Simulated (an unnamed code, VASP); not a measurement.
# Na: VASP beside the unnamed code

The input INCAR:

```
SYSTEM = Na
  PREC = Accurate
  ENCUT = 520
  EDIFF = 1E-6
  ISMEAR = -1
  SIGMA = 0.08
  LREAL = .False.
  LASPH = .True.
  NELM = 100
  ALGO = Normal
  ISIF = 2
  LWAVE = .False.
  LCHARG = .False.
  NBANDS = 14
```

Contents of KPOINTS:

```
Automatic mesh
0
Gamma
  10 10 10
  0 0 0
```

File POSCAR:

```
Na
1.0
    0.0000000000      2.6812078519      2.6812078519
    2.6812078519      0.0000000000      2.6812078519
    2.6812078519      2.6812078519      0.0000000000
Na
2
Direct
   -0.1250000000     -0.1250000000     -0.1250000000
    0.1250000000      0.1250000000      0.1250000000
```

Input for the unnamed code:

```yaml
crystal:
  lattice:
    - [0.0, 2.6812078519, 2.6812078519]
    - [2.6812078519, 0.0, 2.6812078519]
    - [2.6812078519, 2.6812078519, 0.0]
  atoms:
    - { symbol: Na, position: [-0.125, -0.125, -0.125] }
    - { symbol: Na, position: [0.125, 0.125, 0.125] }
kpoints:
  mp_grid: { grid: [10, 10, 10] }
  band_path:
    path:
      - [0.0, 0.0, 0.0]
      - [0.5, 0.0, 0.5]
      - [0.625, 0.25, 0.625]
      - [0.375, 0.375, 0.75]
      - [0.0, 0.0, 0.0]
      - [0.5, 0.5, 0.5]
      - [0.5, 0.25, 0.75]
      - [0.5, 0.0, 0.5]
    npoints: 8
scf:
  occupations: { method: fermi_dirac, width: 0.08 }
hamiltonian:
  xc: lda
  pseudopotentials: { kind: all_electron, lapw: { basis_error: 0.001 } }
output:
  forces: true
  stress: true
  eigenvalues: true
  populations: true
  dos: { projected: true, de: 0.2, e_range: [-14, 8] }
```

Change from the starting cell: volume scaled by 0.4, LAPW.

Alike in both runs: task single point; functional LDA; k mesh 10 × 10 × 10; occupations fermi-dirac, width 0.08 eV; no spin polarisation.

|  | VASP | unnamed code |
| --- | --- | --- |
| version | VASP 6.6.1 | unnamed code |
| potentials or method | VASP PAW LDA potentials, release 64 (Na_pv), cutoff 520 eV | all-electron LAPW, scalar-relativistic |

|  | VASP | unnamed code | unnamed code less VASP |
| --- | --- | --- | --- |
| pressure (GPa) | 16.4 | 16.4 | +0.03 |

LDA's correlation is that of Perdew and Zunger in VASP and of Perdew and Wang (1992) in the unnamed code. The unnamed code ran all-electron here, and VASP with PAW potentials.

Time and hardware:

- unnamed code: 9.1 s of wall time on 1 thread of an Arm Neoverse V1, started by `dft run input.yaml --threads 1 --pin off --max-ram 2048MiB --backend cpu --events-out ev --progress --plain --runs-dir out`.

Each time is that of a single run on a host shared with other jobs, which can slow it. A time includes anything else that the run computed. The unnamed code was a development build. These times show the scale of the cost.
